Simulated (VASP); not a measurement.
Wanted: the native input for a VASP 6.6.1 run.

```
Task                   : single point
Functional             : PBEsol
Potentials or basis    : VASP PAW PBE potentials, release 64 (Hf_pv)
Cutoff                 : 500 eV
k mesh                 : 10 × 10 × 10
Occupations            : gaussian, width 0.05 eV
Spin                   : no spin polarisation
Dipole correction      : no
Further INCAR settings : ALGO = Normal; EDIFF = 1e-06; NBANDS = 11
```

The structure of Hf lies in POSCAR:

```
Hf
1.0
    1.6579303315      1.6579303315      1.6579303315
   -1.6579303315      1.6579303315      1.6579303315
   -1.6579303315     -1.6579303315      1.6579303315
Hf
1
Direct
    0.0000000000      0.0000000000      0.0000000000
```

This isn't the form of Hf at room conditions, which is hcp.

One way to write it, as run:

INCAR

```
PREC = Accurate
ENCUT = 500
EDIFF = 1E-6
ISMEAR = 0
SIGMA = 0.05
LREAL = F
LASPH = T
NELM = 120
ALGO = Normal
ISIF = 2
LWAVE = F
LCHARG = F
GGA = PS
NBANDS = 11
GGA_COMPAT = F
```

KPOINTS

```
regular mesh
0
Gamma
  10 10 10
```

Potentials or basis: VASP PAW PBE potentials, release 64 (Hf_pv).

The run is started by

```bash
$ cat potpaw_PBE.64/Hf_pv/POTCAR > POTCAR
$ mpirun -np 1 vasp_std > vasp.out
```

Results of the run:

| Item | Value |
| --- | --- |
| Pressure | 19.8 GPa |
| Band gap on the k mesh | zero (bands 5 and 6 overlap by 2.57 eV) |

Caveat: the cell stands under pressure; the PAW data sets were made with another functional, which shifts forces and pressure a little; spin-orbit coupling is left out, which moves the levels of the heavy elements.

Wall time 4.3 s on 1 thread of Intel Xeon 8481C, with other jobs on the host, peak memory 0.14 GiB.
